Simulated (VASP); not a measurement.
Here is a VASP 6.6.1 calculation.

File INCAR:

```
SYSTEM = C
ALGO = Normal
EDIFF = 1E-7
ENCUT = 520
GGA = PS
ISIF = 2
ISMEAR = -1
LASPH = .True.
LCHARG = .False.
LREAL = Auto
LWAVE = .False.
NBANDS = 86
NELM = 100
PREC = Accurate
SIGMA = 0.112
```

The input KPOINTS:

```
k-points
0
Gamma
  6 6 2
  0 0 0
```

File POSCAR:

```
C
1.0
    5.0063907419      0.0000000000      0.0000000000
   -2.5031953710      4.3356615638      0.0000000000
    0.0000000000      0.0000000000      8.3377385494
C
32
Direct
    0.1771836439      0.3154821888     -0.0042257262
    0.3314294938      0.1654052074      0.2392251794
    0.1690360958      0.3322600205      0.1838439753
    0.3382163995      0.1773754682      0.4302225332
    0.1714938819      0.3411597004      0.4979029956
    0.3287526388      0.1757062881      0.7464167847
    0.1704421978      0.3419554267      0.6883326895
    0.3441980744      0.1634551013      0.9375153651
    0.1689916038      0.8324999419      0.0040085210
    0.3368264690      0.6581879047      0.2429589256
    0.1668818847      0.8291973317      0.1846378357
    0.3324962802      0.6690473777      0.4325704121
    0.1753708869      0.8476750194      0.4949075790
    0.3262176195      0.6623369831      0.7401449402
    0.1795764415      0.8474443740      0.6776482576
    0.3334548298      0.6520550459      0.9359313624
    0.6772209804      0.3258150986      0.0053261445
    0.8349083332      0.1525887088      0.2489219334
    0.6706557449      0.3328652338      0.1768326017
    0.8404854687      0.1782408494      0.4377973690
    0.6855444727      0.3564657843      0.4993294015
    0.8314779125      0.1688962548      0.7579436513
    0.6673196626      0.3401536255      0.6917462050
    0.8368465789      0.1504704623      0.9436805860
    0.6602614567      0.8210149588      0.0054707880
    0.8437598374      0.6680011706      0.2514774225
    0.6764235269      0.8351894969      0.1980354733
    0.8413478901      0.6750840574      0.4383117770
    0.6652673063      0.8466027493      0.5023249380
    0.8473726339      0.6792324439      0.7441848846
    0.6739628988      0.8434853473      0.6841302310
    0.8470903122      0.6675260413      0.9445143852
```

Potentials or basis: VASP PAW PBE potentials, release 64 (C).

Command:

```bash
$ cat potpaw_PBE.64/C/POTCAR > POTCAR
$ mpirun -np 1 vasp_std > vasp.out
```

(1) What does it give for the largest force?

(2) Estimate the pressure.

(3) Predict the band gap on the k mesh.

Results:

(1) 4.901 eV/Å.

(2) 1.1 GPa.

(3) 2.89 eV.

Caveat: the atoms stand as in a frame of molecular dynamics; the PAW data sets were made with another functional, which shifts forces and pressure a little.

Run time: the PBEsol single point behind this (32 atoms in its input) took 11 min (wall time) on one MPI rank of Intel Xeon 6975P-C (Granite Rapids). The host was shared, so the time is rough.
